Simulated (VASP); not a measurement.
# TbHgB4 (Cmmm) in VASP: notebook

Runs on TbHgB4. Level: PBE. Tasks: relaxation of cell and atoms.

Program: VASP 6.6.1. These are calculated values, not measurements. Logs are shortened: lines on timing, memory, paths and dates and some standing lists are left out, and cuts for length are marked.

## 1. The cell of the first run

It takes space group Cmmm (No. 65, orthorhombic). Conventional cell: a = 4.892 Å, b = 8.102 Å, c = 3.972 Å, α = 90.00°, β = 90.00°, γ = 90.00°. Within 3.5 Å of Tb (site symmetry mmm) lie 14 B at 2.66 to 3.09 Å and 4 Hg at 3.15 Å. B (site symmetry m2m) has 7 B at 2.42 to 2.79 Å and 2 Hg at 2.43 Å and 3 Tb at 2.66 to 2.82 Å within 3.2 Å. B (site symmetry 2/m) has 2 Hg at 2.37 Å and 6 B at 2.42 to 2.45 Å and 4 Tb at 3.09 Å within 3.1 Å. Hg (site symmetry mmm) has 8 B at 2.37 to 2.43 Å and 4 Tb at 3.15 Å within 3.2 Å.

The cell was generated, and may not be a known phase.

## 2. Relaxation of cell and atoms, PBE

The input, INCAR:

```
SYSTEM = TbHgB4
PREC = Accurate
ENCUT = 500
EDIFF = 1E-7
ISMEAR = 0
SIGMA = 0.2
LREAL = .FALSE.
LASPH = .TRUE.
NELM = 200
ALGO = Normal
ISIF = 3
LWAVE = .FALSE.
LCHARG = .FALSE.
GGA = PE
IBRION = 2
NSW = 36
EDIFFG = -0.08
GGA_COMPAT = .FALSE.
NELMIN = 4
LMAXMIX = 6
```

The input, KPOINTS:

```
regular mesh
0
G
  4 4 4
  0 0 0
```

The input, POSCAR:

```
TbHgB4
1.0
    2.4459340400     -4.0511335900      0.0000000000
    2.4459340400      4.0511335900      0.0000000000
    0.0000000000      0.0000000000      3.9719365000
Tb B Hg
1 4 1
Direct
    0.0000000000      0.0000000000      0.0000000000
    0.6720700900      0.3279299100      0.0000000000
    0.3279299100      0.6720700900      0.0000000000
    0.5000000000      0.0000000000      0.5000000000
    0.0000000000      0.5000000000      0.5000000000
    0.5000000000      0.5000000000      0.5000000000
```

Potentials or basis: VASP PAW PBE potentials, release 64 (Tb_3, B, Hg), 4f in core.

Launch:

```console
cat potpaw_PBE.64/Tb_3/POTCAR potpaw_PBE.64/B/POTCAR potpaw_PBE.64/Hg/POTCAR > POTCAR
mpirun -np 1 vasp_std > vasp.out
```

OUTCAR:

```text
SYSTEM = TbHgB4
   PREC = Accurate
   ENCUT = 500
   EDIFF = 1E-7
   ISMEAR = 0
   LREAL = .FALSE.
   LASPH = .TRUE.
   NELM = 200
   ISIF = 3
   GGA = PE
   IBRION = 2
   NSW = 36
   EDIFFG = -0.08
   NELMIN = 4

 ion  position               nearest neighbor table
   1  0.000  0.000  0.000-   2 2.66   3 2.66   2 2.82   3 2.82   2 2.82   3 2.82   6 3.15   6 3.15
                             6 3.15   6 3.15
   2  0.672  0.328  0.000-   6 2.43   6 2.43   1 2.66   1 2.82   1 2.82
   3  0.328  0.672  0.000-   6 2.43   6 2.43   1 2.66   1 2.82   1 2.82
   4  0.500  0.000  0.500-   6 2.37   6 2.37
   5  0.000  0.500  0.500-   6 2.37   6 2.37
   6  0.500  0.500  0.500-   4 2.37   5 2.37   4 2.37   5 2.37   2 2.43   3 2.43   2 2.43   3 2.43
                             1 3.15   1 3.15   1 3.15   1 3.15

  LATTYP: Found a base centered orthorhombic cell.
 ALAT       =     4.8918680800
 B/A-ratio  =     1.6562726238
 C/A-ratio  =     0.8119467727

  Lattice vectors:

 A1 = (   2.4459340400,  -4.0511335900,   0.0000000000)
 A2 = (   2.4459340400,   4.0511335900,   0.0000000000)
 A3 = (   0.0000000000,   0.0000000000,   3.9719365000)

Analysis of symmetry for initial positions (statically):
=====================================================================
 Subroutine PRICEL returns:
 Original cell was already a primitive cell.

 Routine SETGRP: Setting up the symmetry group for a
 base centered orthorhombic supercell.

 Subroutine GETGRP returns: Found  8 space group operations
 (whereof  8 operations were pure point group operations)
 out of a pool of  8 trial point group operations.

The static configuration has the point symmetry D_2h.

Analysis of symmetry for dynamics (positions and initial velocities):
=====================================================================
 Subroutine PRICEL returns:
 Original cell was already a primitive cell.

 Routine SETGRP: Setting up the symmetry group for a
 base centered orthorhombic supercell.

 Subroutine GETGRP returns: Found  8 space group operations
 (whereof  8 operations were pure point group operations)
 out of a pool of  8 trial point group operations.

The dynamic configuration has the point symmetry D_2h.

 Subroutine INISYM returns: Found  8 space group operations
 (whereof  8 operations are pure point group operations),
 and found     1 'primitive' translations

----------------------------------------------------------------------------------------

                                     Primitive cell

  volume of cell :      78.7143

  direct lattice vectors                    reciprocal lattice vectors
     2.445934040 -4.051133590  0.000000000     0.204420885 -0.123422244  0.000000000
     2.445934040  4.051133590  0.000000000     0.204420885  0.123422244  0.000000000
     0.000000000  0.000000000  3.971936500     0.000000000  0.000000000  0.251766361

  length of vectors
     4.732259153  4.732259153  3.971936500     0.238790595  0.238790595  0.251766361

  position of ions in fractional coordinates (direct lattice)
     0.000000000  0.000000000  0.000000000
     0.672070090  0.327929910  0.000000000
     0.327929910  0.672070090  0.000000000
     0.500000000  0.000000000  0.500000000
     0.000000000  0.500000000  0.500000000
     0.500000000  0.500000000  0.500000000

  ion indices of the primitive-cell ions
   primitive index   ion index
                 1           1
                 2           2
                 3           3
                 4           4
                 5           5
                 6           6

----------------------------------------------------------------------------------------

 KPOINTS: regular mesh

Automatic generation of k-mesh.
 Grid dimensions read from file:
 generate k-points for:    4    4    4

 Generating k-lattice:

  Cartesian coordinates                     Fractional coordinates (reciprocal lattice)
     0.051105221 -0.030855561  0.000000000     0.250000000  0.000000000  0.000000000
     0.051105221  0.030855561  0.000000000     0.000000000  0.250000000  0.000000000
     0.000000000  0.000000000  0.062941590     0.000000000  0.000000000  0.250000000

  Length of vectors
     0.059697649  0.059697649  0.062941590

  Shift w.r.t. Gamma in fractional coordinates (k-lattice)
     0.000000000  0.000000000  0.000000000

 Subroutine IBZKPT returns following result:
 ===========================================

 Found     21 irreducible k-points:

 Following reciprocal coordinates:
            Coordinates               Weight
  0.000000  0.000000  0.000000      1.000000
  0.250000  0.000000  0.000000      4.000000
  0.500000  0.000000  0.000000      2.000000
  0.250000  0.250000  0.000000      2.000000
  0.500000  0.250000  0.000000      4.000000
 -0.250000  0.250000  0.000000      2.000000
[... 13 lines left out ...]
 -0.250000  0.250000  0.500000      2.000000
  0.500000  0.500000  0.500000      1.000000
   k-points           NKPTS =     21   k-points in BZ     NKDIM =     21   number of bands    NBANDS=     20
   number of dos      NEDOS =    301   number of ions     NIONS =      6
   total plane-waves  NPLWV =  38880
   dimension x,y,z NGX =    36 NGY =   36 NGZ =   30
   dimension x,y,z NGXF=    72 NGYF=   72 NGZF=   60
   ions per type =               1   4   1
   NGX,Y,Z   is equivalent  to a cutoff of  12.65, 12.65, 12.56 a.u.
   NGXF,Y,Z  is equivalent  to a cutoff of  25.29, 25.29, 25.11 a.u.
 SYSTEM =  TbHgB4
   PREC   = accura    normal or accurate (medium, high low for compatibility)
   ISTART =      0    job   : 0-new  1-cont  2-samecut
   ICHARG =      2    charge: 1-file 2-atom 10-const
   ISPIN  =      1    spin polarized calculation?
   LNONCOLLINEAR =      F non collinear calculations
   LSORBIT =      F    spin-orbit coupling
   LASPH  =      T    aspherical Exc in radial PAW
   ENCUT  =  500.0 eV  36.75 Ry    6.06 a.u.   8.63  8.63  7.24*2*pi/ulx,y,z
   NELM   =    200;   NELMIN=  4; NELMDL= -5     # of ELM steps
   EDIFF  = 0.1E-06   stopping-criterion for ELM
   LREAL  =      F    real-space projection
   EDIFFG = -.8E-01   stopping-criterion for IOM
   NSW    =     36    number of steps for IOM
   IBRION =      2    ionic relax: 0-MD 1-quasi-New 2-CG
   NFREE  =      1    steps in history (QN), initial steepest desc. (CG)
   ISIF   =      3    stress and relaxation
   ISYM   =      2    0-nonsym 1-usesym 2-fastsym
   POTIM  = 0.5000    time-step for ionic-motion
   TEBEG  =    0.0;   TEEND  =   0.0 temperature during run
   PSTRESS=    0.0 pullay stress
   NELECT =      33.0000    total number of electrons
   NUPDOWN=      -1.0000    fix difference up-down
   EMIN   =  10.00;   EMAX   =-10.00  energy-range for DOS
   EFERMI =   0.00;   METHOD = LEGACY
   ISMEAR =     0;   SIGMA  =   0.20  broadening in eV -4-tet -1-fermi 0-gaus
   EFERMI_NEDOS =   21; number of points for ismear=-14 and -15
   IALGO  =     38    algorithm
   IMIX   =      4    mixing-type and parameters
     AMIX     =   0.40;   BMIX     =  1.00
     AMIX_MAG =   1.60;   BMIX_MAG =  1.00
  volume/ion in A,a.u.               =      13.12        88.53
  Fermi-wavevector in a.u.,A,eV,Ry     =   1.225260  2.315406 20.425913  1.501262
  Thomas-Fermi vector in A             =   2.360304
   LORBIT       =      0    0 simple, 1 ext, 2 COOP (PROOUT), +10 PAW based schemes
   GGA     = PE    functional components
   LHFCALC =     F    Hartree Fock is set to
   AEXX    =    0.0000 exact exchange contribution
   IVDW    =     0    specifies the selected vdW correction
   LEPSILON=     F    determine dielectric tensor
   LRPA    =     F    only Hartree local field effects (RPA)
 conjugate gradient relaxation of ions
 non-spin polarized calculation
 Gauss-broadening in eV      SIGMA  =   0.20
  energy-cutoff  :      500.00
  volume of cell :       78.71
 maximum number of plane-waves:      2018
 NGX is ok and might be reduce to    36
   NGX = 17   NGY = 17   NGZ = 15

--------------------------------------- Ionic step        1  -------------------------------------------

 number of electron      33.0000001 magnetization

 Free energy of the ion-electron system (eV)
  ---------------------------------------------------
  ext. energy  EPLUGINS =         0.00000000
  ---------------------------------------------------
  free energy    TOTEN  =       -23.92286886 eV

  energy without entropy =      -23.87977251  energy(sigma->0) =      -23.90132068

------------------------ aborting loop because EDIFF is reached ----------------------------------------

  FORCE on cell =-STRESS in cart. coord.  units (eV):
  Direction    XX          YY          ZZ          XY          YZ          ZX
  --------------------------------------------------------------------------------------
  -------------------------------------------------------------------------------------
  Total       -2.7478158      2.9248361     -6.1761425     -0.0000000      0.0000000      0.0000000
  in kB      -55.9299727     59.5331035   -125.7112926     -0.0000000      0.0000000      0.0000000
  external PRESSURE =     -40.7027206 kB  Pullay stress =       0.0000000 kB
[... 101 lines left out ...]
  FREE ENERGIE OF THE ION-ELECTRON SYSTEM (eV)
  ---------------------------------------------------
  free  energy   TOTEN  =       -25.4382551141 eV

  energy  without entropy=      -25.3892658395  energy(sigma->0) =      -25.41376048

[... ionic steps 4 to 26 ...]

--------------------------------------- Ionic step       27  -------------------------------------------

 number of electron      32.9999999 magnetization

------------------------ aborting loop because EDIFF is reached ----------------------------------------

  FORCE on cell =-STRESS in cart. coord.  units (eV):
  Direction    XX          YY          ZZ          XY          YZ          ZX
  --------------------------------------------------------------------------------------
  -------------------------------------------------------------------------------------
  Total       -0.7693808     -0.4124627     -1.2368278      0.0000000      0.0000000      0.0000000
  in kB      -17.0115730     -9.1198535    -27.3471692      0.0000000      0.0000000      0.0000000
  external PRESSURE =     -17.8261985 kB  Pullay stress =       0.0000000 kB
[... 65 lines left out ...]
  energy  without entropy=      -26.4650715178  energy(sigma->0) =      -26.48148257

--------------------------------------- Ionic step       29  -------------------------------------------

 number of electron      33.0000001 magnetization

 Free energy of the ion-electron system (eV)
  ---------------------------------------------------
  ext. energy  EPLUGINS =         0.00000000
  ---------------------------------------------------
  free energy    TOTEN  =       -26.50187116 eV

  energy without entropy =      -26.46876672  energy(sigma->0) =      -26.48531894

 E-fermi :   6.3460     XC(G=0): -11.8523

 val. band max:        6.3252666955   @ k =   0.5000   0.5000   0.2500
 cond. band min:       6.4880049877   @ k =  -0.2500   0.2500   0.5000
 fundamental gap:      0.1627382922
 Fermi energy:         6.3459952010

 k-point     1 :       0.0000    0.0000    0.0000
  band No.  band energies     occupation
      1     -16.5953      2.00000
      2     -16.4071      2.00000
      3     -15.8220      2.00000
      4      -7.2373      2.00000
      5      -3.5682      2.00000
      6      -3.3212      2.00000
[... 12 lines left out ...]
     19       8.8816      0.00000
[... 492 lines left out ...]
  FREE ENERGIE OF THE ION-ELECTRON SYSTEM (eV)
  ---------------------------------------------------
  free  energy   TOTEN  =       -26.5018711573 eV

  energy  without entropy=      -26.4687667179  energy(sigma->0) =      -26.48531894

 reached required accuracy - stopping structural energy minimisation
```

It took 5.6 min on 1 thread of Intel Xeon Platinum 8559C (Emerald Rapids), shared host; peak memory 0.21 GiB.

Results:

```yaml
Free_energy: -26.5019 eV
Relaxed_volume: 11.94 Å³/atom
Relaxed_cell: a = 5.154 Å, b = 5.154 Å, c = 3.175 Å, α = 90.00°, β = 90.00°, γ = 121.88°
Space_group_after_relaxing_to_0.1_Å: Cmmm (No. 65)
Energy_gained_by_relaxing: 429.8 meV/atom
Ionic_steps: 29
Pressure_after_relaxing: -0.2 GPa
Largest_force_after_relaxing: 0.041 eV/Å
Band_gap_on_the_k_mesh: zero (an odd number of electrons rules out a gap without spin polarisation)
```

Forces in eV/Å, atoms in the order of the input:
```
Tb   0.000  0.000  0.000
B    0.000  0.041  0.000
B    0.000 -0.041  0.000
B    0.000  0.000  0.000
B    0.000  0.000  0.000
Hg   0.000  0.000  0.000
```

The path:
```csv
step,energy change (eV),largest force (eV/Å),pressure (GPa),volume (Å³)
1,0.0000,1.3546,-4.07,78.71
2,-0.6935,1.7445,-2.42,74.87
3,-1.5154,1.7709,5.67,69.02
4,0.7066,0.7209,61.10,56.93
5,-1.6425,1.6569,9.68,67.26
6,-2.0272,1.2015,5.89,68.48
7,-2.2829,0.7126,3.56,69.81
8,-2.3135,0.2536,4.56,72.12
9,-2.3120,0.0651,5.03,72.80
10,-2.3203,0.1651,4.83,72.46
11,-2.3189,0.1145,4.94,72.63
12,-2.3773,0.0630,-1.58,75.59
13,-2.3781,0.0698,-0.97,75.28
14,-2.3895,0.0319,-0.92,74.96
15,-2.4076,0.3408,-0.61,74.06
16,-2.4176,0.3932,-0.35,73.68
17,-2.4530,0.5887,0.57,72.54
18,-2.4685,0.9423,3.66,70.19
19,-2.4796,0.8058,1.88,71.34
20,-2.4814,0.8505,2.31,71.02
21,-2.4872,0.8496,2.37,70.91
22,-2.4969,0.8338,2.63,70.60
23,-2.5073,0.7845,2.29,70.74
24,-2.5338,0.6384,1.27,71.14
25,-2.5649,0.3541,-0.66,71.96
26,-2.5438,0.1615,-4.09,73.59
27,-2.5701,0.1818,-1.78,72.46
28,-2.5750,0.1318,-1.23,72.16
29,-2.5790,0.0410,-0.17,71.62
```

Final structure:
```xyz
6
Lattice="2.5036 -4.5053 0.0000 2.5036 4.5053 0.0000 0.0000 0.0000 3.1747" Properties=species:S:1:pos:R:3 pbc="T T T"
Tb    0.0000    0.0000    0.0000
B     2.5036   -1.9911    0.0000
B     2.5036    1.9911    0.0000
B     1.2518   -2.2527    1.5874
B     1.2518    2.2527    1.5874
Hg    2.5036    0.0000    1.5874
```

Caveat: the k points lie up to 0.49 Å⁻¹ apart in the final cell, too coarse for converged energies and pressures of a metal; a cell axis changed by over 15 % at a fixed basis, so the end point is rough; spin-orbit coupling is left out, which moves the levels of the heavy elements; the 4f electrons are frozen in the core, so they carry no moment and show no levels; an odd number of electrons without spin polarisation forces a metal; a magnetic or distorted state may lie lower; the relaxation stopped at a loose force limit of 0.08 eV/Å, so its end isn't a converged minimum. Spin polarisation is off, so any magnetic state and its effect on volume and gap are missing.

## 3. Relaxation of cell and atoms, PBE

This run uses another cell than the first one, of 15.12 Å³/atom.

The input, INCAR:

```
ALGO = Normal ; EDIFF = 1E-7
EDIFFG = -0.08 ; ENCUT = 500
GGA = PE ; GGA_COMPAT = F
IBRION = 2 ; ISIF = 3
ISMEAR = 0 ; LASPH = T
LCHARG = F ; LMAXMIX = 6
LREAL = F ; LWAVE = F
NELM = 200 ; NELMIN = 4
NSW = 36 ; PREC = Accurate
SIGMA = 0.2
```

The input, KPOINTS:

```
k-points
0
Gamma
  4 4 4
```

The input, POSCAR:

```
TbHgB4
1.0
    2.4340365200     -4.1484755300      0.0000000000
    2.4340365200      4.1484755300      0.0000000000
    0.0000000000      0.0000000000      4.4925591400
Tb B Hg
1 4 1
Direct
    0.0000000000      0.0000000000      0.5000000000
    0.6507209400      0.3492790600      0.0000000000
    0.3492790600      0.6507209400      0.0000000000
    0.0000000000      0.5000000000      0.0000000000
    0.5000000000      0.0000000000      0.0000000000
    0.0000000000      0.0000000000      0.0000000000
```

Potentials or basis: VASP PAW PBE potentials, release 64 (Tb_3, B, Hg), 4f in core.

Launch:

```console
cat potpaw_PBE.64/Tb_3/POTCAR potpaw_PBE.64/B/POTCAR potpaw_PBE.64/Hg/POTCAR > POTCAR
mpirun -np 1 vasp_std > vasp.out
```

Wall time 4 min (1 thread of Intel Xeon Platinum 8559C (Emerald Rapids), shared host); peak memory 0.23 GiB.

Results (log left out):

- Free energy: -25.7792 eV
- Relaxed volume: 19.65 Å³/atom
- Relaxed cell: a = 4.657 Å, b = 4.657 Å, c = 5.761 Å, α = 90.00°, β = 90.00°, γ = 109.32°
- Space group after relaxing (to 0.1 Å): Cmmm (No. 65)
- Energy gained by relaxing: 1105.8 meV/atom
- Ionic steps: 16
- Pressure after relaxing: -0.1 GPa
- Largest force after relaxing: 0.079 eV/Å
- Band gap on the k mesh: zero (an odd number of electrons rules out a gap without spin polarisation)

Forces on the atoms (eV/Å):
```
Tb   0.000  0.000  0.000
B    0.000 -0.079  0.000
B    0.000  0.079  0.000
B    0.000  0.000  0.000
B    0.000  0.000  0.000
Hg   0.000  0.000  0.000
```

Stress tensor (GPa, compression positive):
```
-0.06  0.00  0.00
 0.00  0.38  0.00
 0.00  0.00 -0.48
```

The path:
| step | energy change (eV) | largest force (eV/Å) | pressure (GPa) | volume (Å³) |
| --- | --- | --- | --- | --- |
| 1 | 0.0000 | 4.5427 | 47.11 | 90.73 |
| 2 | -4.1603 | 0.6022 | -12.14 | 160.03 |
| 3 | -5.5102 | 0.6064 | -2.79 | 126.37 |
| 4 | -5.5103 | 0.4993 | -3.81 | 128.34 |
| 5 | -5.5121 | 0.5438 | -3.39 | 127.51 |
| 6 | -5.9944 | 1.8835 | -0.85 | 121.57 |
| 7 | -6.0893 | 3.0052 | 7.59 | 112.41 |
| 8 | -6.1846 | 2.6302 | 2.56 | 116.94 |
| 9 | -6.4293 | 2.0428 | 2.74 | 116.09 |
| 10 | -6.5070 | 0.4592 | 3.91 | 114.97 |
| 11 | -6.5172 | 1.0383 | 3.47 | 115.29 |
| 12 | -6.6076 | 0.5288 | 1.05 | 117.49 |
| 13 | -6.6290 | 0.1643 | -0.74 | 119.36 |
| 14 | -6.6291 | 0.1789 | -0.67 | 119.28 |
| 15 | -6.6323 | 0.0922 | -0.46 | 118.80 |
| 16 | -6.6349 | 0.0787 | -0.05 | 117.91 |

Final structure:
```
Tb B Hg
1.0
     2.69372   -3.79916    0.00000
     2.69372    3.79916    0.00000
     0.00000    0.00000    5.76097
Tb B Hg
1 4 1
Direct
  0.00000 0.00000 0.50000
  0.61411 0.38589 0.00000
  0.38589 0.61411 0.00000
  0.00000 0.50000 0.00000
  0.50000 0.00000 0.00000
  0.00000 0.00000 0.00000
```

Levels at points of the mesh, in eV from the Fermi level:
```
           k point  band 14  band 15  band 16  band 17  band 18  band 19  band 20
(0.00, 0.00, 0.00)    -3.30    -2.11    -1.53    -1.42     0.68     1.56     1.67
(0.50, 0.00, 0.00)    -1.94    -1.49    -1.11    -0.19     0.46     1.42     1.53
(0.50, 0.50, 0.00)    -1.38    -0.96    -0.51     0.22     0.46     1.75     2.14
(0.00, 0.00, 0.50)    -3.25    -2.33    -0.84    -0.45    -0.21     1.08     1.44
(0.50, 0.00, 0.50)    -2.20    -2.17    -0.67    -0.26     0.02     1.01     1.51
(0.50, 0.50, 0.50)    -1.77    -1.19    -0.95    -0.72     0.88     1.06     1.30
```

Caveat: the k points lie up to 0.36 Å⁻¹ apart in the final cell, too coarse for converged energies and pressures of a metal; the volume moved by over 15 % at a fixed basis, so the end points are rough; spin-orbit coupling is left out, which moves the levels of the heavy elements; the 4f electrons are frozen in the core, so they carry no moment and show no levels; an odd number of electrons without spin polarisation forces a metal; a magnetic or distorted state may lie lower; the relaxation stopped at a loose force limit of 0.08 eV/Å, so its end isn't a converged minimum. Spin polarisation is off, so any magnetic state and its effect on volume and gap are missing.

The gap in the log of VASP goes by the Fermi energy; the results here count the filled bands.